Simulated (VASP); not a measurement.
A run of VASP 6.6.1:

INCAR

```
SYSTEM = MgF2
ALGO = Normal ; EDIFF = 1E-6
ENCUT = 840 ; GGA = PS
GGA_COMPAT = .False. ; ISIF = 2
ISMEAR = 0 ; LASPH = .True.
LCHARG = .False. ; LREAL = .False.
LWAVE = .False. ; NBANDS = 33
NELM = 120 ; PREC = Accurate
SIGMA = 0.02
```

Contents of KPOINTS:

```
k-points
0
Gamma
  6 6 8
  0 0 0
```

POSCAR

```
MgF2
1.0
    4.5361519697      0.0000000000      0.0000000000
    0.0000000000      4.5361519697      0.0000000000
    0.0000000000      0.0000000000      3.0101921113
Mg F
2 4
Direct
    0.0000000000      0.0000000000      0.0000000000
    0.5000000000      0.5000000000      0.5000000000
    0.3024383948      0.3024383948      0.0000000000
    0.1975616052      0.8024383948      0.5000000000
    0.6975616052      0.6975616052      0.0000000000
    0.8024383948      0.1975616052      0.5000000000
```

Potentials or basis: VASP PAW PBE potentials, release 64 (Mg_sv, F).

Launch:

```console
$ cat potpaw_PBE.64/Mg_sv/POTCAR potpaw_PBE.64/F/POTCAR > POTCAR
$ mpirun -np 1 vasp_std > vasp.out
```

Hardware: 1 thread of Intel(R) Xeon(R) Platinum 8375C CPU @ 2.90GHz (Ice Lake) (shared host).

Problem. How long does it take, and how much memory?

Solution. It took 2.3 min on 1 thread of Intel(R) Xeon(R) Platinum 8375C CPU @ 2.90GHz (Ice Lake), on a shared host, peak memory 0.33 GiB. Counts: scf iterations 12, k points 50.
